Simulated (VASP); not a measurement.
A run of VASP 6.6.1:

The input POSCAR:

```
CdF2
1.0
    3.1900000000      0.0000000000      0.0000000000
   -1.5950000000      2.7626210381      0.0000000000
    0.0000000000      0.0000000000      5.1040000000
Cd F
1 2
Direct
    0.0000000000      0.0000000000      0.0000000000
    0.3333333333      0.6666666667      0.2500000000
    0.6666666667      0.3333333333      0.7500000000
```

File INCAR.step1:

```
PREC = Accurate ; ENCUT = 770
ISMEAR = 0 ; SIGMA = 0.01
LREAL = False ; LASPH = True
NELM = 120 ; GGA = PE
ALGO = Normal ; EDIFF = 1E-5
LWAVE = True ; LCHARG = False
GGA_COMPAT = False ; IBRION = 2
ISIF = 3 ; EDIFFG = -0.005
NELMIN = 4 ; NSW = 100
```

Contents of INCAR.step2:

```
PREC = Accurate ; ENCUT = 770
EDIFF = 1E-7 ; ISMEAR = 0
SIGMA = 0.01 ; LREAL = False
LASPH = True ; NELM = 120
ALGO = Normal ; ISIF = 3
LWAVE = False ; LCHARG = False
METAGGA = R2SCAN ; LMIXTAU = True
IBRION = 2 ; NSW = 80
EDIFFG = -0.02 ; ISTART = 1
GGA_COMPAT = False ; NELMIN = 4
```

The input KPOINTS:

```
Automatic mesh
0
Gamma
  5 5 3
```

Potentials or basis: VASP PAW PBE potentials, release 64 (Cd_sv_GW, F).

Run with:

```bash
$ cat potpaw_PBE.64/Cd_sv_GW/POTCAR potpaw_PBE.64/F/POTCAR > POTCAR
$ cp INCAR.step1 INCAR
$ mpirun -np 1 vasp_std > vasp.out
$ cp INCAR.step2 INCAR
$ mpirun -np 1 vasp_std > vasp.out
```

Hardware: 1 thread of Intel(R) Xeon(R) Platinum 8375C CPU @ 2.90GHz (Ice Lake), with other jobs on the host.

Q: Estimate the wall time of this run.

A: Wall time 64 min on 1 thread of Intel(R) Xeon(R) Platinum 8375C CPU @ 2.90GHz (Ice Lake), with other jobs on the host, peak memory 0.23 GiB. Counts: k points 12, ion steps 25.
